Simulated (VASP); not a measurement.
# La (P6_3/mmc) in VASP: further runs

La is run at these levels: PBE; tasks: single point.

All numbers are computed with VASP 6.6.1; they aren't measurements. Logs are shortened: lines on timing, memory, paths and dates and some standing lists are left out, and cuts for length are marked.

**1. The cell of the first run**

Symmetry: P6_3/mmc, No. 194, hexagonal system. Conventional cell: a = 3.775 Å, b = 3.775 Å, c = 6.075 Å, α = 90.00°, β = 90.00°, γ = 120.00°. La (site symmetry -6m2) has 12 La at 3.74 to 3.78 Å within 4.9 Å.

**2. Single point, PBE**

Input file INCAR:

```
PREC = Accurate ; ENCUT = 520
EDIFF = 1E-6 ; ISMEAR = -1
SIGMA = 0.08 ; LREAL = F
LASPH = T ; NELM = 100
ALGO = Normal ; ISIF = 2
LWAVE = F ; LCHARG = F
GGA = PE ; NBANDS = 18
```

Input file KPOINTS:

```
regular mesh
0
Gamma
  12 12 7
```

Input file POSCAR:

```
La
1.0
    3.7753306721      0.0000000000      0.0000000000
   -1.8876653361      3.2695322697      0.0000000000
    0.0000000000      0.0000000000      6.0753912497
La
2
Direct
    0.3333333333      0.6666666667      0.2500000000
    0.6666666667      0.3333333333      0.7500000000
```

Potentials or basis: VASP PAW PBE potentials, release 64 (La).

The run is started by

```console
$ cat potpaw_PBE.64/La/POTCAR > POTCAR
$ mpirun -np 1 vasp_std > vasp.out
```

OUTCAR:

```text
PREC = Accurate
   ENCUT = 520
   EDIFF = 1E-6
   ISMEAR = -1
   LREAL = F
   LASPH = T
   NELM = 100
   ISIF = 2
   GGA = PE

 ion  position               nearest neighbor table
   1  0.333  0.667  0.250-
   2  0.667  0.333  0.750-

  LATTYP: Found a hexagonal cell.
 ALAT       =     3.7753306721
 C/A-ratio  =     1.6092342042

  Lattice vectors:

 A1 = (   3.7753306721,   0.0000000000,   0.0000000000)
 A2 = (  -1.8876653361,   3.2695322697,   0.0000000000)
 A3 = (   0.0000000000,   0.0000000000,   6.0753912497)

Analysis of symmetry for initial positions (statically):
=====================================================================
 Subroutine PRICEL returns:
 Original cell was already a primitive cell.

 Routine SETGRP: Setting up the symmetry group for a
 hexagonal supercell.

 Subroutine GETGRP returns: Found 24 space group operations
 (whereof 12 operations were pure point group operations)
 out of a pool of 24 trial point group operations.

The static configuration has the point symmetry D_3d.
 The point group associated with its full space group is D_6h.

Analysis of symmetry for dynamics (positions and initial velocities):
=====================================================================
 Subroutine PRICEL returns:
 Original cell was already a primitive cell.

 Routine SETGRP: Setting up the symmetry group for a
 hexagonal supercell.

 Subroutine GETGRP returns: Found 24 space group operations
 (whereof 12 operations were pure point group operations)
 out of a pool of 24 trial point group operations.

The dynamic configuration has the point symmetry D_3d.
 The point group associated with its full space group is D_6h.

 Subroutine INISYM returns: Found 24 space group operations
 (whereof 12 operations are pure point group operations),
 and found     1 'primitive' translations

----------------------------------------------------------------------------------------

                                     Primitive cell

  volume of cell :      74.9920

  direct lattice vectors                    reciprocal lattice vectors
     3.775330672  0.000000000  0.000000000     0.264877460  0.152927073  0.000000000
    -1.887665336  3.269532270  0.000000000     0.000000000  0.305854146  0.000000000
     0.000000000  0.000000000  6.075391250     0.000000000  0.000000000  0.164598453

  length of vectors
     3.775330672  3.775330672  6.075391250     0.305854146  0.305854146  0.164598453

  position of ions in fractional coordinates (direct lattice)
     0.333333333  0.666666667  0.250000000
     0.666666667  0.333333333  0.750000000

  ion indices of the primitive-cell ions
   primitive index   ion index
                 1           1
                 2           2

----------------------------------------------------------------------------------------

 KPOINTS: regular mesh

Automatic generation of k-mesh.
 Grid dimensions read from file:
 generate k-points for:   12   12    7

 Generating k-lattice:

  Cartesian coordinates                     Fractional coordinates (reciprocal lattice)
     0.022073122  0.012743923  0.000000000     0.083333333  0.000000000  0.000000000
     0.000000000  0.025487845  0.000000000     0.000000000  0.083333333  0.000000000
     0.000000000  0.000000000  0.023514065     0.000000000  0.000000000  0.142857143

  Length of vectors
     0.025487845  0.025487845  0.023514065

  Shift w.r.t. Gamma in fractional coordinates (k-lattice)
     0.000000000  0.000000000  0.000000000

 Subroutine IBZKPT returns following result:
 ===========================================

 Found     76 irreducible k-points:

 Following reciprocal coordinates:
            Coordinates               Weight
  0.000000  0.000000  0.000000      1.000000
  0.083333  0.000000  0.000000      6.000000
  0.166667 -0.000000  0.000000      6.000000
  0.250000  0.000000  0.000000      6.000000
  0.333333  0.000000  0.000000      6.000000
  0.416667 -0.000000  0.000000      6.000000
[... 16 lines left out ...]
  0.250000  0.000000  0.142857     12.000000
  0.333333  0.000000  0.142857     12.000000
 [... further k-points ...]
   k-points           NKPTS =     76   k-points in BZ     NKDIM =     76   number of bands    NBANDS=     18
   number of dos      NEDOS =    301   number of ions     NIONS =      2
   total plane-waves  NPLWV =  37632
   dimension x,y,z NGX =    28 NGY =   28 NGZ =   48
   dimension x,y,z NGXF=    56 NGYF=   56 NGZF=   96
   ions per type =               2
   NGX,Y,Z   is equivalent  to a cutoff of  12.33, 12.33, 13.13 a.u.
   NGXF,Y,Z  is equivalent  to a cutoff of  24.66, 24.66, 26.27 a.u.
 SYSTEM =  unknown system
   PREC   = accura    normal or accurate (medium, high low for compatibility)
   ISTART =      0    job   : 0-new  1-cont  2-samecut
   ICHARG =      2    charge: 1-file 2-atom 10-const
   ISPIN  =      1    spin polarized calculation?
   LNONCOLLINEAR =      F non collinear calculations
   LSORBIT =      F    spin-orbit coupling
   LASPH  =      T    aspherical Exc in radial PAW
   ENCUT  =  520.0 eV  38.22 Ry    6.18 a.u.   7.02  7.02 11.30*2*pi/ulx,y,z
   NELM   =    100;   NELMIN=  2; NELMDL= -5     # of ELM steps
   EDIFF  = 0.1E-05   stopping-criterion for ELM
   LREAL  =      F    real-space projection
   EDIFFG = 0.1E-04   stopping-criterion for IOM
   NSW    =      0    number of steps for IOM
   IBRION =     -1    ionic relax: 0-MD 1-quasi-New 2-CG
   NFREE  =      0    steps in history (QN), initial steepest desc. (CG)
   ISIF   =      2    stress and relaxation
   ISYM   =      2    0-nonsym 1-usesym 2-fastsym
   POTIM  = 0.5000    time-step for ionic-motion
   TEBEG  =    0.0;   TEEND  =   0.0 temperature during run
   PSTRESS=    0.0 pullay stress
   NELECT =      22.0000    total number of electrons
   NUPDOWN=      -1.0000    fix difference up-down
   EMIN   =  10.00;   EMAX   =-10.00  energy-range for DOS
   EFERMI =   0.00;   METHOD = LEGACY
   ISMEAR =    -1;   SIGMA  =   0.08  broadening in eV -4-tet -1-fermi 0-gaus
   EFERMI_NEDOS =   21; number of points for ismear=-14 and -15
   IALGO  =     38    algorithm
   IMIX   =      4    mixing-type and parameters
     AMIX     =   0.40;   BMIX     =  1.00
     AMIX_MAG =   1.60;   BMIX_MAG =  1.00
  volume/ion in A,a.u.               =      37.50       253.04
  Fermi-wavevector in a.u.,A,eV,Ry     =   1.087788  2.055620 16.099527  1.183282
  Thomas-Fermi vector in A             =   2.223955
   LORBIT       =      0    0 simple, 1 ext, 2 COOP (PROOUT), +10 PAW based schemes
   GGA     = PE    functional components
   LHFCALC =     F    Hartree Fock is set to
   AEXX    =    0.0000 exact exchange contribution
   IVDW    =     0    specifies the selected vdW correction
   LEPSILON=     F    determine dielectric tensor
   LRPA    =     F    only Hartree local field effects (RPA)
 non-spin polarized calculation
  energy-cutoff  :      520.00
  volume of cell :       74.99
 maximum number of plane-waves:      2040
 NGX is ok and might be reduce to    28

 number of electron      21.9999997 magnetization

 Free energy of the ion-electron system (eV)
  ---------------------------------------------------
  ext. energy  EPLUGINS =         0.00000000
  ---------------------------------------------------
  free energy    TOTEN  =        -9.75592453 eV

  energy without entropy =       -9.67608477  energy(sigma->0) =       -9.71600465

 E-fermi :   7.7577     XC(G=0):  -9.5221

 val. band max:        7.7345840020   @ k =   0.3333   0.2500   0.4286
 cond. band min:       7.7699877193   @ k =   0.4167   0.0833   0.2857
 fundamental gap:      0.0354037173
 Fermi energy:         7.7577429990

 k-point     1 :       0.0000    0.0000    0.0000
  band No.  band energies     occupation
      1     -25.1053      2.00000
      2     -24.9063      2.00000
      3      -9.4737      2.00000
      4      -8.3185      2.00000
      5      -8.3185      2.00000
      6      -8.1337      2.00000
[... 10 lines left out ...]
     17       9.4244      0.00000
     18       9.5207      0.00000

 k-point     2 :       0.0833    0.0000    0.0000
  band No.  band energies     occupation
      1     -25.0947      2.00000
      2     -24.9015      2.00000
      3      -9.4453      2.00000
      4      -8.3907      2.00000
      5      -8.3414      2.00000
      6      -8.2081      2.00000
[... 10 lines left out ...]
     17       9.4554      0.00000
     18       9.5503      0.00000

 k-point     3 :       0.1667   -0.0000    0.0000
  band No.  band energies     occupation
      1     -25.0649      2.00000
      2     -24.8886      2.00000
      3      -9.3638      2.00000
      4      -8.5848      2.00000
      5      -8.4024      2.00000
      6      -8.4008      2.00000
[... 10 lines left out ...]
     17       9.4957      0.00000
     18       9.5141      0.00000

 k-point     4 :       0.2500    0.0000    0.0000
  band No.  band energies     occupation
      1     -25.0221      2.00000
      2     -24.8727      2.00000
      3      -9.2394      2.00000
      4      -8.8430      2.00000
      5      -8.6501      2.00000
      6      -8.4771      2.00000
[... 375 lines left out ...]
      4      -8.5682      2.00000
      5      -8.4456      2.00000
      6      -8.3897      2.00000
[... 10 lines left out ...]
     17       9.5078      0.00000
     18       9.5494      0.00000

 k-point    23 :       0.2500    0.0000    0.1429
  band No.  band energies     occupation
      1     -25.0148      2.00000
      2     -24.8802      2.00000
      3      -9.2246      2.00000
      4      -8.8081      2.00000
      5      -8.6861      2.00000
      6      -8.4643      2.00000
[... 10 lines left out ...]
     17       9.5263      0.00000
     18       9.5816      0.00000

 k-point    24 :       0.3333    0.0000    0.1429
  band No.  band energies     occupation
      1     -24.9699      2.00000
      2     -24.8656      2.00000
      3      -9.2020      2.00000
      4      -8.9774      2.00000
      5      -8.8804      2.00000
      6      -8.5352      2.00000
[... 10 lines left out ...]
     17       9.5411      0.00000
     18       9.6069      0.00000

 [... further k-points ...]

------------------------ aborting loop because EDIFF is reached ----------------------------------------

  FORCE on cell =-STRESS in cart. coord.  units (eV):
  Direction    XX          YY          ZZ          XY          YZ          ZX
  --------------------------------------------------------------------------------------
  -------------------------------------------------------------------------------------
  Total        0.1158423      0.1158423      0.1207772     -0.0000000      0.0000000      0.0000000
  in kB        2.4749292      2.4749292      2.5803627     -0.0000000      0.0000000      0.0000000
  external PRESSURE =       2.5100737 kB  Pullay stress =       0.0000000 kB

 VOLUME and BASIS-vectors are now :
 -----------------------------------------------------------------------------
  energy-cutoff  :      520.00
  volume of cell :       74.99
      direct lattice vectors                 reciprocal lattice vectors
     3.775330672  0.000000000  0.000000000     0.264877460  0.152927073  0.000000000
    -1.887665336  3.269532270  0.000000000     0.000000000  0.305854146  0.000000000
     0.000000000  0.000000000  6.075391250     0.000000000  0.000000000  0.164598453

 POSITION                                       TOTAL-FORCE (eV/Angst)
 -----------------------------------------------------------------------------------
     -0.00000      2.17969      1.51885        -0.000000     -0.000000      0.000000
      1.88767      1.08984      4.55654         0.000000      0.000000      0.000000
 -----------------------------------------------------------------------------------
    total drift:                                0.000000     -0.000000      0.000000

  FREE ENERGIE OF THE ION-ELECTRON SYSTEM (eV)
  ---------------------------------------------------
  free  energy   TOTEN  =        -9.7559245253 eV

  energy  without entropy=       -9.6760847653  energy(sigma->0) =       -9.71600465
```

Wall time 2.9 min (1 thread of Oxide Virtual Turin-like, shared host); peak memory 0.23 GiB.

Results:

```
Free energy            : -9.7559 eV
Pressure               : 0.3 GPa
Band gap on the k mesh : zero (bands 11 and 12 overlap by 1.33 eV)
```

Caveat: spin-orbit coupling is left out, which moves the levels of the heavy elements.

**3. Single point, PBE**

Input file INCAR:

```
  ALGO = Normal
  EDIFF = 1E-6
  ENCUT = 520
  GGA = PE
  ISIF = 2
  ISMEAR = -1
  LASPH = T
  LCHARG = F
  LREAL = F
  LWAVE = F
  NBANDS = 18
  NELM = 60
  PREC = Accurate
  SIGMA = 0.08
```

Input file KPOINTS:

```
k-points
0
Gamma
  12 12 7
```

Input file POSCAR:

```
La
1.0
    3.7762922126      0.0000000000      0.0000000000
   -1.8881461063      3.2703649882      0.0000000000
    0.0000000000      0.0000000000      6.0775998963
La
2
Direct
    0.3333333333      0.6666666667      0.2500000000
    0.6666666667      0.3333333333      0.7500000000
```

Potentials or basis: VASP PAW PBE potentials, release 64 (La).

The run is started by

```console
$ cat potpaw_PBE.64/La/POTCAR > POTCAR
$ mpirun -np 1 vasp_std > vasp.out
```

OUTCAR:

```text
EDIFF = 1E-6
   ENCUT = 520
   GGA = PE
   ISIF = 2
   ISMEAR = -1
   LASPH = T
   LREAL = F
   NELM = 60
   PREC = Accurate

 ion  position               nearest neighbor table
   1  0.333  0.667  0.250-
   2  0.667  0.333  0.750-

  LATTYP: Found a hexagonal cell.
 ALAT       =     3.7762922126
 C/A-ratio  =     1.6094093238

  Lattice vectors:

 A1 = (   3.7762922126,   0.0000000000,   0.0000000000)
 A2 = (  -1.8881461063,   3.2703649882,   0.0000000000)
 A3 = (   0.0000000000,   0.0000000000,   6.0775998963)

Analysis of symmetry for initial positions (statically):
=====================================================================
 Subroutine PRICEL returns:
 Original cell was already a primitive cell.

 Routine SETGRP: Setting up the symmetry group for a
 hexagonal supercell.

 Subroutine GETGRP returns: Found 24 space group operations
[... 160 lines left out ...]
  ---------------------------------------------------
  ext. energy  EPLUGINS =         0.00000000
  ---------------------------------------------------
  free energy    TOTEN  =        -9.75602616 eV

  energy without entropy =       -9.67612834  energy(sigma->0) =       -9.71607725

 E-fermi :   7.7495     XC(G=0):  -9.5186

 val. band max:        7.7267000259   @ k =   0.3333   0.2500   0.4286
 cond. band min:       7.7613079336   @ k =   0.4167   0.0833   0.2857
 fundamental gap:      0.0346079078
 Fermi energy:         7.7494835632

 k-point     1 :       0.0000    0.0000    0.0000
  band No.  band energies     occupation
      1     -25.1147      2.00000
      2     -24.9165      2.00000
      3      -9.4812      2.00000
      4      -8.3289      2.00000
      5      -8.3289      2.00000
      6      -8.1447      2.00000
[... 481 lines left out ...]
      5      -8.8896      2.00000
      6      -8.5450      2.00000
[... 10 lines left out ...]
     17       9.5337      0.00000
     18       9.5976      0.00000

 [... further k-points ...]

------------------------ aborting loop because EDIFF is reached ----------------------------------------

  FORCE on cell =-STRESS in cart. coord.  units (eV):
  Direction    XX          YY          ZZ          XY          YZ          ZX
  --------------------------------------------------------------------------------------
  -------------------------------------------------------------------------------------
  Total        0.1020627      0.1020627      0.1046305      0.0000000      0.0000000      0.0000000
  in kB        2.1786321      2.1786321      2.2334444      0.0000000      0.0000000      0.0000000
  external PRESSURE =       2.1969029 kB  Pullay stress =       0.0000000 kB

 VOLUME and BASIS-vectors are now :
 -----------------------------------------------------------------------------
  energy-cutoff  :      520.00
  volume of cell :       75.06
      direct lattice vectors                 reciprocal lattice vectors
     3.776292213  0.000000000  0.000000000     0.264810016  0.152888134  0.000000000
    -1.888146106  3.270364988  0.000000000     0.000000000  0.305776268  0.000000000
     0.000000000  0.000000000  6.077599896     0.000000000  0.000000000  0.164538636

 POSITION                                       TOTAL-FORCE (eV/Angst)
 -----------------------------------------------------------------------------------
     -0.00000      2.18024      1.51940        -0.000000      0.000000     -0.000000
      1.88815      1.09012      4.55820         0.000000     -0.000000      0.000000
 -----------------------------------------------------------------------------------
    total drift:                               -0.000000      0.000000     -0.000000

  FREE ENERGIE OF THE ION-ELECTRON SYSTEM (eV)
  ---------------------------------------------------
  free  energy   TOTEN  =        -9.7560261570 eV

  energy  without entropy=       -9.6761283424  energy(sigma->0) =       -9.71607725
```

OSZICAR:

```text
N       E                     dE             d eps       ncg     rms          rms(c)
DAV:   1     0.253743187422E+03    0.25374E+03   -0.80221E+03  2752   0.167E+03
DAV:   2     0.273779975856E+02   -0.22637E+03   -0.22284E+03  3896   0.302E+02
DAV:   3    -0.627782786365E+01   -0.33656E+02   -0.32679E+02  4534   0.138E+02
DAV:   4    -0.946339662680E+01   -0.31856E+01   -0.31503E+01  5442   0.384E+01
DAV:   5    -0.971724185633E+01   -0.25385E+00   -0.25333E+00  4416   0.101E+01    0.328E+00
DAV:   6    -0.975108005237E+01   -0.33838E-01   -0.48975E-01  5440   0.494E+00    0.167E+00
DAV:   7    -0.974856772592E+01    0.25123E-02   -0.52922E-02  4464   0.179E+00    0.512E-01
DAV:   8    -0.975287227378E+01   -0.43045E-02   -0.24743E-02  5416   0.121E+00    0.217E-01
DAV:   9    -0.975245355989E+01    0.41871E-03   -0.49306E-04  4456   0.177E-01    0.237E-01
DAV:  10    -0.975593307506E+01   -0.34795E-02   -0.12237E-02  4664   0.782E-01    0.943E-02
DAV:  11    -0.975602432657E+01   -0.91252E-04   -0.83865E-04  5472   0.236E-01    0.824E-02
DAV:  12    -0.975602015994E+01    0.41666E-05   -0.45258E-05  4360   0.562E-02    0.731E-02
DAV:  13    -0.975603042848E+01   -0.10269E-04   -0.23458E-04  5240   0.159E-01    0.452E-03
DAV:  14    -0.975603058610E+01   -0.15762E-06   -0.13799E-05  4656   0.427E-02    0.146E-02
DAV:  15    -0.975602653472E+01    0.40514E-05   -0.85551E-06  4856   0.322E-02    0.377E-03
DAV:  16    -0.975602615696E+01    0.37776E-06   -0.27448E-07  3488   0.845E-03
   1 F= -.97560262E+01 E0= -.97160772E+01  d E =-.798978E-01
```

Run time: 4.2 min. Hardware: 1 thread of Oxide Virtual Turin-like, shared host; peak memory 0.22 GiB.

Results:

* Free energy: -9.7560 eV
* Pressure: 0.2 GPa
* Band gap on the k mesh: zero (bands 11 and 12 overlap by 1.33 eV)

Caveat: spin-orbit coupling is left out, which moves the levels of the heavy elements.

The gap in the log of VASP goes by the Fermi energy; the results here count the filled bands.